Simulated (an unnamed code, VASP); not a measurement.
# One calculation of Ca, two programs

```xyz
1
Lattice="0.0000 2.6715 2.6715 2.6715 0.0000 2.6715 2.6715 2.6715 0.0000" Properties=species:S:1:pos:R:3 pbc="T T T"
Ca    0.0000    0.0000    0.0000
```

Alike in both runs: task single point; functional LDA; k mesh 6 × 6 × 6; occupations fermi-dirac, width 0.1 eV; no spin polarisation.

|  | VASP | unnamed code |
| --- | --- | --- |
| version | VASP 6.6.1 | unnamed code |
| potentials or method | VASP PAW LDA potentials, release 64 (Ca_sv), cutoff 520 eV | plane waves (420 eV) with PAW, scalar-relativistic |
| valence electrons in the cell | 10 | 10 |

```tsv
	VASP	unnamed code	unnamed code less VASP
pressure (GPa)	0.0	0.0	0.00
```

LDA's correlation is that of Perdew and Zunger in VASP and of Perdew and Wang (1992) in the unnamed code.

Cost of the runs:

- unnamed code: 0.2 s of wall time on 2 threads of an Intel Xeon 6975P-C (Granite Rapids), started by `dft run input.yaml --threads 2 --pin off --max-ram 5120MiB --backend cpu --events-out ev --progress --plain --runs-dir out`.

Each run was timed once on a shared host, so it is rough. A time includes anything else that the run computed. The unnamed code was a development build.
